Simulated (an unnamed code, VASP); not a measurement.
CaF2: VASP beside the unnamed code

```xyz
3
Lattice="0.0000 2.7101 2.7101 2.7101 0.0000 2.7101 2.7101 2.7101 0.0000" Properties=species:S:1:pos:R:3 pbc="T T T"
Ca    0.0000    0.0000    0.0000
F     1.3550    1.3550    1.3550
F     4.0651    4.0651    4.0651
```

Alike in both runs: functional PBEsol; k mesh 6 × 6 × 6; no spin polarisation.

The unnamed code relaxed the structure, and its values are those at the end. VASP's run is a single point on that final structure, the one shown.

|  | VASP | unnamed code |
| --- | --- | --- |
| version | VASP 6.6.1 | unnamed code |
| potentials or method | VASP PAW PBE potentials, release 64 (Ca_sv, F), cutoff 600 eV | plane waves, PAW |
| occupations | gaussian, width 0.01 eV | fixed |
| valence electrons in the cell | 24 | 24 |

|  | VASP | unnamed code | unnamed code less VASP |
| --- | --- | --- | --- |
| pressure (GPa) | 0.3 | 0.0 | -0.27 |

VASP's potentials were made for PBE, not for PBEsol.
